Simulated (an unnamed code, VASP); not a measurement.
# One calculation of TiAl2, two programs

```xyz
6
Lattice="1.9868 -5.9692 0.0021 2.0411 5.9870 0.0551 0.0583 0.0176 4.1239" Properties=species:S:1:pos:R:3 pbc="T T T"
Ti    2.0270   -1.7592    0.0320
Ti    2.0157    1.7806    0.0652
Al    0.0397    0.0047    0.0774
Al    2.0096   -3.8601    2.1060
Al    2.0332    4.0241    2.1326
Al    2.0135    0.0118    2.0348
```

Change from the starting cell: kmesh displaced: [4, 4, 2] Gamma-centred.

Alike in both runs: task single point; functional PBEsol; k mesh 4 × 4 × 2; occupations gaussian, width 0.1 eV; no spin polarisation.

|  | VASP | unnamed code |
| --- | --- | --- |
| version | VASP 6.6.1 | unnamed code |
| potentials or method | VASP PAW PBE potentials, release 64 (Ti_sv, Al), cutoff 520 eV | scalar-relativistic, plane waves, PAW |
| valence electrons in the cell | 36 | 36 |

The unnamed code gave:

| Property | Result |
| --- | --- |
| gap on the k mesh at the Fermi level (eV) | none |
| pressure (GPa) | -5.0 |
| traceless stress, the component that is largest in VASP (GPa) | 2.60 |
| rms of the force components (eV/Å) | 0.487 |

Problem. Estimate VASP's values.

Solution. gap on the k mesh at the Fermi level (eV): none; pressure (GPa): -4.9; traceless stress, the component that is largest in VASP (GPa): 2.61; rms of the force components (eV/Å): 0.488.

VASP's potentials were made for PBE, not for PBEsol. Atom by atom the forces differ by 0.002 eV/Å (rms over components). A gap of «none» marks a metal or a gap that the smearing closes. The functional is the same, so the differences come from potentials, cutoffs and numerics.

The k mesh is coarse, so the values compare programs but aren't converged.

Time and hardware:

- unnamed code: 2.2 s of wall time on 1 thread of an Intel Xeon 6975P-C (Granite Rapids), started by `dft run input.yaml --threads 1 --pin off --max-ram 2560MiB --backend cpu --events-out ev --progress --plain --runs-dir out`.

Each time is that of a single run on a host shared with other jobs, which can slow it. A time includes anything else that the run computed. The unnamed code was a development build. These times show the scale of the cost.
